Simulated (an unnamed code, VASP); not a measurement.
Two plane-wave programs on HfSiO4

```xyz
12
Lattice="-3.2862 3.2862 2.9816 3.2862 -3.2862 2.9816 3.2862 3.2862 -2.9816" Properties=species:S:1:pos:R:3 pbc="T T T"
Hf    0.0000    3.2862    1.4908
Hf    0.0000    0.0000    0.0000
Si    3.2862    0.0000    1.4908
Si    0.0000    0.0000    2.9816
O     3.2862    2.0685   -1.0777
O     4.5040    0.0000    0.4131
O     0.0000    1.2177    1.9039
O     2.0685    0.0000    0.4131
O     3.2863    1.2177    2.5685
O     1.2177    0.0000    4.0593
O     3.2862   -1.2177    2.5685
O     2.0685    3.2862    1.0777
```

Alike in both runs: functional PBE; k mesh 7 × 7 × 7; occupations fermi-dirac, width 0.02 eV; no spin polarisation.

The unnamed code relaxed the structure, and its values are those at the end. VASP's run is a single point on that final structure, the one shown.

|  | VASP | unnamed code |
| --- | --- | --- |
| version | VASP 6.6.1 | unnamed code |
| potentials or method | VASP PAW PBE potentials, release 64 (Hf_pv, Si, O) | plane-wave PAW, scalar-relativistic |
| plane-wave cutoff (eV) | 520 | 420 |
| valence electrons in the cell | 76 | 108 |

VASP gave:

- gap on the k mesh at the Fermi level (eV): 5.42
- pressure (GPa): 5.3
- rms of the force components (eV/Å): 0.092

Problem. Which values does the unnamed code return?

Solution. gap on the k mesh at the Fermi level (eV): 5.48; pressure (GPa): 7.0; rms of the force components (eV/Å): 0.000.

VASP's potentials hold 76 valence electrons a cell and the unnamed code's 108, so a difference there can come from the potentials and not from the codes. The unnamed code's warnings: stress scf threshold loose.

Neither program's run includes spin-orbit coupling.

How long it took:

- unnamed code: 14 s of wall time on 4 threads of an Intel Xeon Platinum 8488C (Sapphire Rapids), started by `dft run input.yaml --threads 4 --pin off --max-ram 8192MiB --backend cpu --events-out ev --progress --plain --runs-dir out`.

Each time is that of a single run on a host shared with other jobs, which can slow it. The unnamed code's time covers its whole relaxation, of 4 steps. The unnamed code was a development build.
